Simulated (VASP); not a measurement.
# H2C18O in VASP: further runs

The runs below take H2C18O through single point, with PBEsol.

Program: VASP 6.6.1. These are calculated values, not measurements. Logs are shortened: lines on timing, memory, paths and dates and some standing lists are left out, and cuts for length are marked.

## (1) The cell of the first run

The cell holds a slab with vacuum, 21 atoms: a = 7.398 Å, b = 7.398 Å, c = 12.000 Å, α = 90.00°, β = 90.00°, γ = 120.00°.

## (2) Single point, PBEsol

File INCAR:

```
PREC = Accurate
ENCUT = 1000
EDIFF = 1E-6
ISMEAR = 0
SIGMA = 0.05
LREAL = Auto
LASPH = True
NELM = 120
ALGO = Normal
ISIF = 2
LWAVE = False
LCHARG = False
GGA = PS
NBANDS = 56
GGA_COMPAT = False
NELMDL = -8
```

File KPOINTS:

```
regular mesh
0
Gamma
  2 2 1
```

File POSCAR:

```
H2C18O
1.0
    7.3980000000      0.0000000000      0.0000000000
   -3.6990000000      6.4068560000      0.0000000000
    0.0000000000      0.0000000000     12.0000000000
C O H
18 1 2
Direct
   -0.0031880344     -0.0038088885      0.0629781667
    0.2216990530      0.1087190035      0.0630380833
   -0.0009203498      0.3314861455      0.0629090833
    0.2196110052      0.4417737811      0.0629220833
   -0.0012757758      0.6625925415      0.0629300000
    0.2198690595      0.7730446884      0.0629829167
    0.3322870161     -0.0019677358      0.0630960000
    0.5530873465      0.1084447660      0.0629606667
    0.3320882333      0.3293492159      0.0629230833
    0.5533308648      0.4399688396      0.0628345000
    0.3302401373      0.6628714614      0.0629110833
    0.5551483345      0.7753209999      0.0628836667
    0.6655137793     -0.0041397840      0.0628900833
    0.8866438234      0.1065647488      0.0629127500
    0.6637007611      0.3297497244      0.0628443333
    0.8885469665      0.4420587883      0.0628729167
    0.6657631285      0.6648430993      0.0628832500
    0.8862826816      0.7750736086      0.0629455833
    0.5093185350      0.1100839476      0.3432840833
    0.4775538672      0.1021536929      0.2641249167
    0.4067720119      0.1370847105      0.3782055000
```

Potentials or basis: VASP PAW PBE potentials, release 64 (C_h, O_h, H_h).

Run with:

```console
cat potpaw_PBE.64/C_h/POTCAR potpaw_PBE.64/O_h/POTCAR potpaw_PBE.64/H_h/POTCAR > POTCAR
mpirun -np 1 vasp_std > vasp.out
```

OUTCAR:

```text
PREC = Accurate
   ENCUT = 1000
   EDIFF = 1E-6
   ISMEAR = 0
   LREAL = Auto
   LASPH = True
   NELM = 120
   ISIF = 2
   GGA = PS
   NELMDL = -8

 ion  position               nearest neighbor table
   1  0.997  0.996  0.063-  14 1.41  18 1.42   2 1.44
   2  0.222  0.109  0.063-   9 1.41   7 1.42   1 1.44
   3  0.999  0.331  0.063-   4 1.41  16 1.42  14 1.44
   4  0.220  0.442  0.063-   3 1.41  11 1.42   9 1.44
   5  0.999  0.663  0.063-  16 1.41   6 1.42  18 1.44
   6  0.220  0.773  0.063-  11 1.41   5 1.42   7 1.44
[... 10 lines left out ...]
  17  0.666  0.665  0.063-  18 1.41  12 1.42  10 1.44
  18  0.886  0.775  0.063-  17 1.41   1 1.42   5 1.44
  19  0.509  0.110  0.343-  21 0.97  20 0.97
  20  0.478  0.102  0.264-  19 0.97
  21  0.407  0.137  0.378-  19 0.97

  LATTYP: Found a hexagonal cell.
 ALAT       =     7.3980000000
 C/A-ratio  =     1.6220600162

  Lattice vectors:

 A1 = (   7.3980000000,   0.0000000000,   0.0000000000)
 A2 = (  -3.6990000000,   6.4068560000,   0.0000000000)
 A3 = (   0.0000000000,   0.0000000000,  12.0000000000)

Analysis of symmetry for initial positions (statically):
=====================================================================
 Subroutine PRICEL returns:
 Original cell was already a primitive cell.

 Routine SETGRP: Setting up the symmetry group for a
 hexagonal supercell.

 Subroutine GETGRP returns: Found  1 space group operations
 (whereof  1 operations were pure point group operations)
 out of a pool of 24 trial point group operations.

The static configuration has the point symmetry C_1 .

Analysis of symmetry for dynamics (positions and initial velocities):
=====================================================================
 Subroutine PRICEL returns:
 Original cell was already a primitive cell.

 Routine SETGRP: Setting up the symmetry group for a
 hexagonal supercell.

 Subroutine GETGRP returns: Found  1 space group operations
 (whereof  1 operations were pure point group operations)
 out of a pool of 24 trial point group operations.

The dynamic configuration has the point symmetry C_1 .

 Subroutine INISYM returns: Found  1 space group operations
 (whereof  1 operations are pure point group operations),
 and found     1 'primitive' translations

[... 115 lines left out ...]
   IBRION =     -1    ionic relax: 0-MD 1-quasi-New 2-CG
   NFREE  =      0    steps in history (QN), initial steepest desc. (CG)
   ISIF   =      2    stress and relaxation
   ISYM   =      2    0-nonsym 1-usesym 2-fastsym
   POTIM  = 0.5000    time-step for ionic-motion
   TEBEG  =    0.0;   TEEND  =   0.0 temperature during run
   PSTRESS=    0.0 pullay stress
   NELECT =      80.0000    total number of electrons
   NUPDOWN=      -1.0000    fix difference up-down
   EMIN   =  10.00;   EMAX   =-10.00  energy-range for DOS
   EFERMI =   0.00;   METHOD = LEGACY
   ISMEAR =     0;   SIGMA  =   0.05  broadening in eV -4-tet -1-fermi 0-gaus
   EFERMI_NEDOS =   21; number of points for ismear=-14 and -15
   IALGO  =     38    algorithm
   IMIX   =      4    mixing-type and parameters
     AMIX     =   0.40;   BMIX     =  1.00
     AMIX_MAG =   1.60;   BMIX_MAG =  1.00
  volume/ion in A,a.u.               =      27.08       182.78
  Fermi-wavevector in a.u.,A,eV,Ry     =   0.851382  1.608879  9.862209  0.724852
  Thomas-Fermi vector in A             =   1.967507
   LORBIT       =      0    0 simple, 1 ext, 2 COOP (PROOUT), +10 PAW based schemes
   GGA     = PS    functional components
   LHFCALC =     F    Hartree Fock is set to
   AEXX    =    0.0000 exact exchange contribution
   IVDW    =     0    specifies the selected vdW correction
   LEPSILON=     F    determine dielectric tensor
   LRPA    =     F    only Hartree local field effects (RPA)
 non-spin polarized calculation
 Gauss-broadening in eV      SIGMA  =   0.05
  energy-cutoff  :     1000.00
  volume of cell :      568.78
 maximum number of plane-waves:     40810
 NGX is ok and might be reduce to    80

 number of electron      80.0000001 magnetization

 Free energy of the ion-electron system (eV)
  ---------------------------------------------------
  ext. energy  EPLUGINS =         0.00000000
  ---------------------------------------------------
  free energy    TOTEN  =      -187.67463479 eV

  energy without entropy =     -187.67438509  energy(sigma->0) =     -187.67450994

 E-fermi :  -1.6360     XC(G=0):  -4.1001

 val. band max:       -1.7388453870   @ k =   0.0000   0.0000   0.0000
 cond. band min:      -1.5315226763   @ k =   0.0000   0.0000   0.0000
 fundamental gap:      0.2073227106
 Fermi energy:        -1.6360047756

 k-point     1 :       0.0000    0.0000    0.0000
  band No.  band energies     occupation
      1     -22.0449      2.00000
      2     -21.1222      2.00000
      3     -18.6384      2.00000
      4     -18.6080      2.00000
      5     -18.5117      2.00000
      6     -18.4997      2.00000
[... 209 lines left out ...]
     51       4.2938      0.00000
     52       4.4854      0.00000
 [bands above 52 left out]

------------------------ aborting loop because EDIFF is reached ----------------------------------------

  FORCE on cell =-STRESS in cart. coord.  units (eV):
  Direction    XX          YY          ZZ          XY          YZ          ZX
  --------------------------------------------------------------------------------------
  -------------------------------------------------------------------------------------
  Total       -2.6697748     -2.6519330     -0.0463703      0.0062426      0.0014277     -0.0107762
  in kB       -7.5204648     -7.4702064     -0.1306201      0.0175848      0.0040216     -0.0303553
  external PRESSURE =      -5.0404304 kB  Pullay stress =       0.0000000 kB

 VOLUME and BASIS-vectors are now :
 -----------------------------------------------------------------------------
  energy-cutoff  :     1000.00
  volume of cell :      568.78
      direct lattice vectors                 reciprocal lattice vectors
     7.398000000  0.000000000  0.000000000     0.135171668  0.078041398  0.000000000
    -3.699000000  6.406856000  0.000000000     0.000000000  0.156082796  0.000000000
     0.000000000  0.000000000 12.000000000     0.000000000  0.000000000  0.083333333

 POSITION                                       TOTAL-FORCE (eV/Angst)
 -----------------------------------------------------------------------------------
      3.68950      6.38245      0.75574         0.004758      0.010224     -0.000043
      1.23798      0.69655      0.75646        -0.013495      0.001784      0.000371
      6.16502      2.12378      0.75491         0.003955     -0.011888      0.000029
     -0.00944      2.83038      0.75506         0.005294     -0.011011      0.000256
      4.93763      4.24514      0.75516        -0.009046      0.001605     -0.000079
     -1.23290      4.95279      0.75580         0.003130      0.006090      0.000359
[... 13 lines left out ...]
      3.15508      0.65448      3.16950         0.000864     -0.006127     -0.054437
      2.50222      0.87828      4.53847        -0.016439      0.002922      0.022872
 -----------------------------------------------------------------------------------
    total drift:                                0.003039     -0.002551      0.000490

  FREE ENERGIE OF THE ION-ELECTRON SYSTEM (eV)
  ---------------------------------------------------
  free  energy   TOTEN  =      -187.6746347875 eV

  energy  without entropy=     -187.6743850857  energy(sigma->0) =     -187.67450994
```

OSZICAR:

```text
N       E                     dE             d eps       ncg     rms          rms(c)
DAV:   1     0.848848395646E+03    0.84885E+03   -0.43716E+04   448   0.188E+03
DAV:   2    -0.395830109639E+01   -0.85281E+03   -0.79823E+03   712   0.319E+02
DAV:   3    -0.190975965136E+03   -0.18702E+03   -0.18583E+03   552   0.156E+02
[... 17 lines left out ...]
DAV:  21    -0.187674609848E+03   -0.42668E-04   -0.31071E-06   456   0.514E-03    0.967E-04
DAV:  22    -0.187674625521E+03   -0.15674E-04   -0.12987E-06   432   0.307E-03    0.504E-04
DAV:  23    -0.187674632597E+03   -0.70757E-05   -0.92163E-07   400   0.225E-03    0.305E-04
DAV:  24    -0.187674634094E+03   -0.14964E-05   -0.17371E-07   344   0.119E-03    0.217E-04
DAV:  25    -0.187674634788E+03   -0.69400E-06   -0.93617E-08   328   0.835E-04
   1 F= -.18767463E+03 E0= -.18767451E+03  d E =-.249702E-03
```

Run time: 15 min. Hardware: 1 thread of Intel Xeon Platinum 8559C (Emerald Rapids), shared host; peak memory 1.5 GiB.

What came out:

```yaml
Free_energy: -187.6746 eV
Largest_force: 0.055 eV/Å
Band_gap_on_the_k_mesh: 0.21 eV
```

Forces in eV/Å, atoms in the order of the input:
```
C    0.005  0.010  0.000
C   -0.013  0.002  0.000
C    0.004 -0.012  0.000
C    0.005 -0.011  0.000
C   -0.009  0.002  0.000
C    0.003  0.006  0.000
C    0.003 -0.014  0.000
C    0.013 -0.005 -0.001
C   -0.008  0.000  0.000
C    0.008  0.007  0.000
C    0.001  0.011  0.000
C   -0.010  0.005  0.000
C   -0.008  0.004  0.001
C    0.001  0.009  0.000
C    0.005  0.012  0.000
C   -0.014 -0.001  0.000
C    0.008 -0.013  0.000
C    0.007 -0.011  0.000
O    0.014  0.002  0.030
H    0.001 -0.006 -0.054
H   -0.016  0.003  0.023
```

Levels at points of the mesh, in eV from the valence-band top:
```
           k point  band 38  band 39  band 40  band 41  band 42  band 43
(0.00, 0.00, 0.00)    -2.37    -0.02     0.00     0.21     0.22     3.32
(0.50, 0.00, 0.00)    -2.53    -2.36    -2.24     1.75     2.57     2.58
(0.00, 0.50, 0.00)    -2.53    -2.35    -2.25     1.76     2.56     2.60
(0.50, 0.50, 0.00)    -2.52    -2.35    -2.26     1.75     2.57     2.60
```

Caveat: the k points lie up to 0.49 Å⁻¹ apart; there is no dipole correction, which matters where the two faces differ; the PAW data sets were made with another functional, which shifts forces and pressure a little.

## (3) Single point, PBEsol

File INCAR:

```
ALGO = Normal ; EDIFF = 1E-6
ENCUT = 1000 ; GGA = PS
GGA_COMPAT = F ; ISIF = 2
ISMEAR = 0 ; LASPH = T
LCHARG = T ; LELF = T
LREAL = Auto ; LVHAR = T
LWAVE = F ; NBANDS = 56
NELM = 120 ; NELMDL = -8
PREC = Accurate ; SIGMA = 0.05
```

File KPOINTS:

```
k-points
0
Gamma
  2 2 1
```

File POSCAR:

```
H2C18O
1.0
    7.3980000000      0.0000000000      0.0000000000
   -3.6990000000      6.4068560000      0.0000000000
    0.0000000000      0.0000000000     12.0000000000
C O H
18 1 2
Direct
   -0.0057167519     -0.0080493459      0.0626910833
    0.2177957062      0.1037309095      0.0627445000
   -0.0056562315      0.3273352796      0.0626445833
    0.2178726058      0.4391088234      0.0627175000
   -0.0036749637      0.6607236061      0.0627590000
    0.2158203101      0.7703767651      0.0627328333
    0.3274248257     -0.0061638657      0.0627804167
    0.5511740012      0.1056602490      0.0628700000
    0.3296283214      0.3273799193      0.0627650833
    0.5491684803      0.4372380150      0.0628440000
    0.3276627677      0.6586291310      0.0627117500
    0.5511812961      0.7703617812      0.0626635833
    0.6630708145     -0.0061406094      0.0625879167
    0.8825720472      0.1037821047      0.0625975000
    0.6611051000      0.3255027115      0.0629272500
    0.8846978980      0.4372019599      0.0627495833
    0.6610101797      0.6607229818      0.0627499167
    0.8845567458      0.7724554758      0.0627580833
    0.6300233697      0.1133657444      0.3400906667
    0.5998926353      0.1340445298      0.2636601667
    0.5557968907      0.1640011887      0.3852873333
```

Potentials or basis: VASP PAW PBE potentials, release 64 (C_h, O_h, H_h).

Run with:

```console
cat potpaw_PBE.64/C_h/POTCAR potpaw_PBE.64/O_h/POTCAR potpaw_PBE.64/H_h/POTCAR > POTCAR
mpirun -np 1 vasp_std > vasp.out
```

It took 18 min on 1 thread of Intel Xeon Platinum 8259CL at 2.50GHz (Skylake/Cascade Lake), shared host; peak memory 1.5 GiB.

It converged, with:

| Quantity | Value |
| --- | --- |
| Free energy | -187.6747 eV |
| Largest force | 0.050 eV/Å |
| Band gap on the k mesh | 0.19 eV |

Forces in eV/Å, atoms in the order of the input:
```
C    0.009  0.014  0.000
C   -0.014  0.003  0.000
C    0.004 -0.014  0.001
C    0.006 -0.012  0.000
C   -0.013 -0.001 -0.001
C    0.003  0.007  0.000
C    0.005 -0.008  0.000
C    0.009 -0.002  0.000
C   -0.013 -0.004 -0.001
C    0.009  0.010  0.000
C    0.006  0.009  0.000
C   -0.011 -0.004  0.000
C   -0.013  0.006  0.001
C    0.005  0.015  0.002
C    0.008  0.007 -0.001
C   -0.015 -0.003  0.000
C    0.008 -0.013  0.000
C    0.007 -0.015 -0.001
O    0.045 -0.021  0.003
H   -0.012  0.007 -0.020
H   -0.033  0.016  0.016
```

Levels at points of the mesh, in eV from the valence-band top:
```
           k point  band 36  band 37  band 38  band 39  band 40  band 41  band 42  band 43  band 44  band 45
(0.00, 0.00, 0.00)    -2.91    -2.91    -2.41    -0.02     0.00     0.19     0.22     3.29     4.47     4.88
(0.50, 0.00, 0.00)    -2.60    -2.54    -2.53    -2.38    -2.26     1.75     2.57     2.58     2.64     2.65
(0.00, 0.50, 0.00)    -2.59    -2.56    -2.56    -2.39    -2.25     1.75     2.55     2.58     2.64     2.67
(0.50, 0.50, 0.00)    -2.59    -2.56    -2.53    -2.39    -2.26     1.75     2.57     2.58     2.63     2.65
```

Caveat: the k points lie up to 0.49 Å⁻¹ apart; there is no dipole correction, which matters where the two faces differ; the PAW data sets were made with another functional, which shifts forces and pressure a little.

## (4) Single point, PBEsol

File INCAR:

```
ALGO = Normal
EDIFF = 1E-6
ENCUT = 1000
GGA = PS
GGA_COMPAT = F
ISIF = 2
ISMEAR = 0
LASPH = T
LCHARG = F
LREAL = Auto
LWAVE = F
NBANDS = 56
NELM = 120
NELMDL = -8
PREC = Accurate
SIGMA = 0.05
```

KPOINTS is that of step 3.

File POSCAR:

```
H2C18O
1.0
    7.3980000000      0.0000000000      0.0000000000
   -3.6990000000      6.4068560000      0.0000000000
    0.0000000000      0.0000000000     12.0000000000
C O H
18 1 2
Direct
   -0.0054175262     -0.0043189671      0.0626177500
    0.2193111080      0.1081085637      0.0626864167
   -0.0031057523      0.3307019855      0.0625699167
    0.2172024721      0.4408953471      0.0626030000
   -0.0037650442      0.6618083815      0.0626197500
    0.2177440182      0.7724482960      0.0626490000
    0.3300247842     -0.0027657872      0.0627686667
    0.5506096115      0.1075260627      0.0627450000
    0.3295784508      0.3285110513      0.0626191667
    0.5511800453      0.4393387334      0.0625943333
    0.3279844782      0.6623723087      0.0625857500
    0.5527468477      0.7747283535      0.0625374167
    0.6630509843     -0.0049504781      0.0625318333
    0.8845411026      0.1059302722      0.0625490000
    0.6614623360      0.3292636825      0.0626432500
    0.8861804900      0.4414964220      0.0625784167
    0.6635657782      0.6640712699      0.0625680833
    0.8838756971      0.7742071930      0.0626265000
    0.5751500007      0.1058225751      0.3423775000
    0.5415465785      0.1141410077      0.2647543333
    0.4852728430      0.1419309252      0.3841075000
```

Run with:

```console
cat potpaw_PBE.64/C_h/POTCAR potpaw_PBE.64/O_h/POTCAR potpaw_PBE.64/H_h/POTCAR > POTCAR
mpirun -np 1 vasp_std > vasp.out
```

Run time: 17 min. Hardware: 1 thread of Intel Xeon Platinum 8259CL at 2.50GHz (Skylake/Cascade Lake), shared host; peak memory 1.5 GiB.

The run converged. Its results:

* Free energy: -187.6742 eV
* Largest force: 0.043 eV/Å
* Band gap on the k mesh: 0.19 eV

Forces on the atoms (eV/Å):
```
C   -0.008 -0.004  0.000
C    0.009  0.002  0.000
C   -0.002  0.011  0.001
C   -0.008  0.006 -0.001
C    0.009 -0.005  0.000
C    0.001 -0.010  0.001
C   -0.001  0.009  0.001
C   -0.008  0.007 -0.001
C    0.009 -0.002 -0.001
C   -0.001 -0.009  0.000
C   -0.009 -0.006  0.000
C    0.009  0.007  0.001
C    0.009 -0.007 -0.001
C   -0.001 -0.011  0.001
C   -0.009 -0.007  0.000
C    0.012  0.005  0.001
C    0.002  0.011  0.001
C   -0.011  0.005 -0.001
O    0.029 -0.009 -0.008
H    0.000 -0.001 -0.022
H   -0.031  0.010  0.028
```

Levels at points of the mesh, in eV from the valence-band top:
```
           k point  band 37  band 38  band 39  band 40  band 41  band 42  band 43  band 44
(0.00, 0.00, 0.00)    -2.91    -2.40    -0.02     0.00     0.19     0.21     3.29     4.48
(0.50, 0.00, 0.00)    -2.56    -2.54    -2.38    -2.26     1.75     2.56     2.58     2.63
(0.00, 0.50, 0.00)    -2.56    -2.54    -2.38    -2.26     1.75     2.56     2.59     2.63
(0.50, 0.50, 0.00)    -2.57    -2.53    -2.38    -2.26     1.75     2.57     2.59     2.61
```

Caveat: the k points lie up to 0.49 Å⁻¹ apart; there is no dipole correction, which matters where the two faces differ; the PAW data sets were made with another functional, which shifts forces and pressure a little.

(Part 1 of 2 ends here.)
